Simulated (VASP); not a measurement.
# Ti3O (P6_3/mcm) in VASP: single point with PBEsol

Aim: the single point of Ti3O with PBEsol.

All numbers are computed with VASP 6.6.1; they aren't measurements. Logs are shortened: lines on timing, memory, paths and dates and some standing lists are left out, and cuts for length are marked.

## 1. The cell of the first run

The structure is hexagonal, space group P6_3/mcm (No. 193). The conventional cell has a = 5.128 Å, b = 5.128 Å, c = 4.854 Å, α = 90.00°, β = 90.00°, γ = 120.00°. Within 2.7 Å of Ti (site symmetry m2m) lie 2 O at 2.08 Å. O (site symmetry -3m) has 6 Ti at 2.08 Å and 2 O at 2.43 Å within 2.7 Å.

## 2. Single point, PBEsol

INCAR reads:

```
SYSTEM = Ti3O
PREC = Accurate
ENCUT = 520
EDIFF = 1E-6
ISMEAR = 0
SIGMA = 0.1
LREAL = .False.
LASPH = .True.
NELM = 60
ALGO = Normal
ISIF = 2
LWAVE = .False.
LCHARG = .False.
GGA = PS
NBANDS = 52
```

KPOINTS reads:

```
regular mesh
0
Gamma
  12 12 8
  0 0 0
```

POSCAR reads:

```
Ti3O
1.0
    5.1284236718      0.0000000000      0.0000000000
   -2.5642118359      4.4413451812      0.0000000000
    0.0000000000      0.0000000000      4.8542428262
Ti O
6 2
Direct
    0.0000000000      0.6717112703      0.7500000000
    0.0000000000      0.3282887297      0.2500000000
    0.6717112703      0.0000000000      0.7500000000
    0.6717112703      0.6717112703      0.2500000000
    0.3282887297      0.3282887297      0.7500000000
    0.3282887297      0.0000000000      0.2500000000
    0.0000000000      0.0000000000      0.5000000000
    0.0000000000      0.0000000000      0.0000000000
```

Potentials or basis: VASP PAW PBE potentials, release 64 (Ti_sv, O).

Started as:

```sh
> cat potpaw_PBE.64/Ti_sv/POTCAR potpaw_PBE.64/O/POTCAR > POTCAR
> mpirun -np 1 vasp_std > vasp.out
```

OUTCAR:

```text
SYSTEM = Ti3O
   PREC = Accurate
   ENCUT = 520
   EDIFF = 1E-6
   ISMEAR = 0
   LREAL = .False.
   LASPH = .True.
   NELM = 60
   ISIF = 2
   GGA = PS

 ion  position               nearest neighbor table
   1  0.000  0.672  0.750-   7 2.08   8 2.08   3 2.92   5 2.92
   2  0.000  0.328  0.250-   7 2.08   8 2.08   6 2.92   4 2.92
   3  0.672  0.000  0.750-   7 2.08   8 2.08   5 2.92   1 2.92
   4  0.672  0.672  0.250-   7 2.08   8 2.08   6 2.92   2 2.92
   5  0.328  0.328  0.750-   7 2.08   8 2.08   3 2.92   1 2.92
   6  0.328  0.000  0.250-   7 2.08   8 2.08   2 2.92   4 2.92
   7  0.000  0.000  0.500-   3 2.08   6 2.08   1 2.08   4 2.08   5 2.08   2 2.08
   8  0.000  0.000  0.000-   3 2.08   6 2.08   1 2.08   4 2.08   5 2.08   2 2.08

  LATTYP: Found a hexagonal cell.
 ALAT       =     5.1284236718
 C/A-ratio  =     0.9465370135

  Lattice vectors:

 A1 = (   5.1284236718,   0.0000000000,   0.0000000000)
 A2 = (  -2.5642118359,   4.4413451812,   0.0000000000)
 A3 = (   0.0000000000,   0.0000000000,   4.8542428262)

Analysis of symmetry for initial positions (statically):
=====================================================================
 Subroutine PRICEL returns:
 Original cell was already a primitive cell.

 Routine SETGRP: Setting up the symmetry group for a
 hexagonal supercell.

 Subroutine GETGRP returns: Found 24 space group operations
 (whereof 12 operations were pure point group operations)
 out of a pool of 24 trial point group operations.

The static configuration has the point symmetry D_3d.
 The point group associated with its full space group is D_6h.

Analysis of symmetry for dynamics (positions and initial velocities):
=====================================================================
 Subroutine PRICEL returns:
 Original cell was already a primitive cell.

 Routine SETGRP: Setting up the symmetry group for a
 hexagonal supercell.

 Subroutine GETGRP returns: Found 24 space group operations
 (whereof 12 operations were pure point group operations)
 out of a pool of 24 trial point group operations.

The dynamic configuration has the point symmetry D_3d.
 The point group associated with its full space group is D_6h.

 Subroutine INISYM returns: Found 24 space group operations
 (whereof 12 operations are pure point group operations),
 and found     1 'primitive' translations

----------------------------------------------------------------------------------------

                                     Primitive cell

  volume of cell :     110.5656

  direct lattice vectors                    reciprocal lattice vectors
     5.128423672  0.000000000  0.000000000     0.194991690  0.112578505  0.000000000
    -2.564211836  4.441345181  0.000000000     0.000000000  0.225157010  0.000000000
     0.000000000  0.000000000  4.854242826     0.000000000  0.000000000  0.206005352

  length of vectors
     5.128423672  5.128423672  4.854242826     0.225157010  0.225157010  0.206005352

  position of ions in fractional coordinates (direct lattice)
     0.000000000  0.671711270  0.750000000
     0.000000000  0.328288730  0.250000000
     0.671711270  0.000000000  0.750000000
     0.671711270  0.671711270  0.250000000
     0.328288730  0.328288730  0.750000000
     0.328288730  0.000000000  0.250000000
     0.000000000  0.000000000  0.500000000
     0.000000000  0.000000000  0.000000000

  ion indices of the primitive-cell ions
   primitive index   ion index
                 1           1
                 2           2
                 3           3
                 4           4
                 5           5
                 6           6
                 7           7
                 8           8

----------------------------------------------------------------------------------------

 KPOINTS: regular mesh

Automatic generation of k-mesh.
 Grid dimensions read from file:
 generate k-points for:   12   12    8

 Generating k-lattice:

  Cartesian coordinates                     Fractional coordinates (reciprocal lattice)
     0.016249308  0.009381542  0.000000000     0.083333333  0.000000000  0.000000000
     0.000000000  0.018763084  0.000000000     0.000000000  0.083333333  0.000000000
     0.000000000  0.000000000  0.025750669     0.000000000  0.000000000  0.125000000

  Length of vectors
     0.018763084  0.018763084  0.025750669

  Shift w.r.t. Gamma in fractional coordinates (k-lattice)
     0.000000000  0.000000000  0.000000000

 Subroutine IBZKPT returns following result:
 ===========================================

 Found     95 irreducible k-points:

 Following reciprocal coordinates:
            Coordinates               Weight
  0.000000  0.000000  0.000000      1.000000
  0.083333  0.000000  0.000000      6.000000
  0.166667 -0.000000  0.000000      6.000000
  0.250000 -0.000000  0.000000      6.000000
  0.333333  0.000000  0.000000      6.000000
  0.416667  0.000000  0.000000      6.000000
[... 16 lines left out ...]
  0.250000 -0.000000  0.125000     12.000000
  0.333333  0.000000  0.125000     12.000000
 [... further k-points ...]
   k-points           NKPTS =     95   k-points in BZ     NKDIM =     95   number of bands    NBANDS=     52
   number of dos      NEDOS =    301   number of ions     NIONS =      8
   total plane-waves  NPLWV =  57600
   dimension x,y,z NGX =    40 NGY =   40 NGZ =   36
   dimension x,y,z NGXF=    80 NGYF=   80 NGZF=   72
   ions per type =               6   2
   NGX,Y,Z   is equivalent  to a cutoff of  12.97, 12.97, 12.33 a.u.
   NGXF,Y,Z  is equivalent  to a cutoff of  25.93, 25.93, 24.66 a.u.
 SYSTEM =  Ti3O
   PREC   = accura    normal or accurate (medium, high low for compatibility)
   ISTART =      0    job   : 0-new  1-cont  2-samecut
   ICHARG =      2    charge: 1-file 2-atom 10-const
   ISPIN  =      1    spin polarized calculation?
   LNONCOLLINEAR =      F non collinear calculations
   LSORBIT =      F    spin-orbit coupling
   LASPH  =      T    aspherical Exc in radial PAW
   ENCUT  =  520.0 eV  38.22 Ry    6.18 a.u.   9.54  9.54  9.03*2*pi/ulx,y,z
   NELM   =     60;   NELMIN=  2; NELMDL= -5     # of ELM steps
   EDIFF  = 0.1E-05   stopping-criterion for ELM
   LREAL  =      F    real-space projection
   EDIFFG = 0.1E-04   stopping-criterion for IOM
   NSW    =      0    number of steps for IOM
   IBRION =     -1    ionic relax: 0-MD 1-quasi-New 2-CG
   NFREE  =      0    steps in history (QN), initial steepest desc. (CG)
   ISIF   =      2    stress and relaxation
   ISYM   =      2    0-nonsym 1-usesym 2-fastsym
   POTIM  = 0.5000    time-step for ionic-motion
   TEBEG  =    0.0;   TEEND  =   0.0 temperature during run
   PSTRESS=    0.0 pullay stress
   NELECT =      84.0000    total number of electrons
   NUPDOWN=      -1.0000    fix difference up-down
   EMIN   =  10.00;   EMAX   =-10.00  energy-range for DOS
   EFERMI =   0.00;   METHOD = LEGACY
   ISMEAR =     0;   SIGMA  =   0.10  broadening in eV -4-tet -1-fermi 0-gaus
   EFERMI_NEDOS =   21; number of points for ismear=-14 and -15
   IALGO  =     38    algorithm
   IMIX   =      4    mixing-type and parameters
     AMIX     =   0.40;   BMIX     =  1.00
     AMIX_MAG =   1.60;   BMIX_MAG =  1.00
  volume/ion in A,a.u.               =      13.82        93.27
  Fermi-wavevector in a.u.,A,eV,Ry     =   1.493807  2.822887 30.360866  2.231461
  Thomas-Fermi vector in A             =   2.606161
   LORBIT       =      0    0 simple, 1 ext, 2 COOP (PROOUT), +10 PAW based schemes
   GGA     = PS    functional components
   LHFCALC =     F    Hartree Fock is set to
   AEXX    =    0.0000 exact exchange contribution
   IVDW    =     0    specifies the selected vdW correction
   LEPSILON=     F    determine dielectric tensor
   LRPA    =     F    only Hartree local field effects (RPA)
 non-spin polarized calculation
 Gauss-broadening in eV      SIGMA  =   0.10
  energy-cutoff  :      520.00
  volume of cell :      110.57
 maximum number of plane-waves:      3028
 NGX is ok and might be reduce to    40

 number of electron      83.9999997 magnetization

 Free energy of the ion-electron system (eV)
  ---------------------------------------------------
  ext. energy  EPLUGINS =         0.00000000
  ---------------------------------------------------
  free energy    TOTEN  =       -71.42638061 eV

  energy without entropy =      -71.40091574  energy(sigma->0) =      -71.41364818

 E-fermi :   8.9555     XC(G=0): -12.0440

 val. band max:        8.9537356654   @ k =   0.3333   0.2500   0.1250
 cond. band min:       8.9559284902   @ k =   0.1667  -0.0000   0.5000
 fundamental gap:      0.0021928247
 Fermi energy:         8.9554706067

 k-point     1 :       0.0000    0.0000    0.0000
  band No.  band energies     occupation
      1     -48.0304      2.00000
      2     -47.9252      2.00000
      3     -47.9020      2.00000
      4     -47.9020      2.00000
      5     -47.8924      2.00000
      6     -47.8924      2.00000
[... 44 lines left out ...]
     51      10.4158      0.00000
     52      10.7799      0.00000

 k-point     2 :       0.0833    0.0000    0.0000
  band No.  band energies     occupation
      1     -48.0283      2.00000
      2     -47.9242      2.00000
      3     -47.9054      2.00000
      4     -47.9046      2.00000
      5     -47.8912      2.00000
      6     -47.8909      2.00000
[... 44 lines left out ...]
     51      10.4559      0.00000
     52      10.8397      0.00000

 k-point     3 :       0.1667   -0.0000    0.0000
  band No.  band energies     occupation
      1     -48.0222      2.00000
      2     -47.9213      2.00000
      3     -47.9132      2.00000
      4     -47.9095      2.00000
      5     -47.8895      2.00000
      6     -47.8889      2.00000
[... 44 lines left out ...]
     51      10.5580      0.00000
     52      10.9507      0.00000
[... 1046 lines left out ...]
 k-point    23 :       0.2500   -0.0000    0.1250
  band No.  band energies     occupation
      1     -48.0090      2.00000
      2     -47.9225      2.00000
      3     -47.9205      2.00000
      4     -47.9136      2.00000
      5     -47.8897      2.00000
      6     -47.8896      2.00000
[... 44 lines left out ...]
     51      10.7339      0.00000
     52      10.7922      0.00000

 k-point    24 :       0.3333    0.0000    0.1250
  band No.  band energies     occupation
      1     -47.9969      2.00000
      2     -47.9348      2.00000
      3     -47.9182      2.00000
      4     -47.9143      2.00000
      5     -47.8912      2.00000
      6     -47.8896      2.00000
[... 44 lines left out ...]
     51      10.6277      0.00000
     52      10.8674      0.00000

 [... further k-points ...]

------------------------ aborting loop because EDIFF is reached ----------------------------------------

  FORCE on cell =-STRESS in cart. coord.  units (eV):
  Direction    XX          YY          ZZ          XY          YZ          ZX
  --------------------------------------------------------------------------------------
  -------------------------------------------------------------------------------------
  Total       -2.8393565     -2.8393565     -1.9865066     -0.0000000      0.0000000      0.0000000
  in kB      -41.1443856    -41.1443856    -28.7859574     -0.0000000      0.0000000      0.0000000
  external PRESSURE =     -37.0249096 kB  Pullay stress =       0.0000000 kB

 VOLUME and BASIS-vectors are now :
 -----------------------------------------------------------------------------
  energy-cutoff  :      520.00
  volume of cell :      110.57
      direct lattice vectors                 reciprocal lattice vectors
     5.128423672  0.000000000  0.000000000     0.194991690  0.112578505  0.000000000
    -2.564211836  4.441345181  0.000000000     0.000000000  0.225157010  0.000000000
     0.000000000  0.000000000  4.854242826     0.000000000  0.000000000  0.206005352

 POSITION                                       TOTAL-FORCE (eV/Angst)
 -----------------------------------------------------------------------------------
     -1.72241      2.98330      3.64068        -0.023917      0.041426      0.000000
     -0.84180      1.45804      1.21356         0.023917     -0.041426      0.000000
      3.44482      0.00000      3.64068         0.047835     -0.000000     -0.000000
      1.72241      2.98330      1.21356         0.023917      0.041426     -0.000000
      0.84180      1.45804      3.64068        -0.023917     -0.041426      0.000000
      1.68360      0.00000      1.21356        -0.047835      0.000000      0.000000
      0.00000      0.00000      2.42712        -0.000000     -0.000000     -0.000000
      0.00000      0.00000      0.00000        -0.000000     -0.000000     -0.000000
 -----------------------------------------------------------------------------------
    total drift:                                0.000000     -0.000000      0.000000

  FREE ENERGIE OF THE ION-ELECTRON SYSTEM (eV)
  ---------------------------------------------------
  free  energy   TOTEN  =       -71.4263806110 eV

  energy  without entropy=      -71.4009157430  energy(sigma->0) =      -71.41364818
```

It took 7.2 min on 1 thread of Intel Xeon 8481C, shared host; peak memory 0.49 GiB.

What came out:

- Free energy: -71.4264 eV
- Pressure: -3.7 GPa
- Largest force: 0.048 eV/Å
- Band gap on the k mesh: zero (bands 42 and 43 overlap by 0.67 eV)

Forces on the atoms (eV/Å):
```
Ti  -0.024  0.041  0.000
Ti   0.024 -0.041  0.000
Ti   0.048  0.000  0.000
Ti   0.024  0.041  0.000
Ti  -0.024 -0.041  0.000
Ti  -0.048  0.000  0.000
O    0.000  0.000  0.000
O    0.000  0.000  0.000
```

Stress tensor (GPa, compression positive):
```
-4.11  0.00  0.00
 0.00 -4.11  0.00
 0.00  0.00 -2.88
```

Caveat: the cell stands under tension; the PAW data sets were made with another functional, which shifts forces and pressure a little.
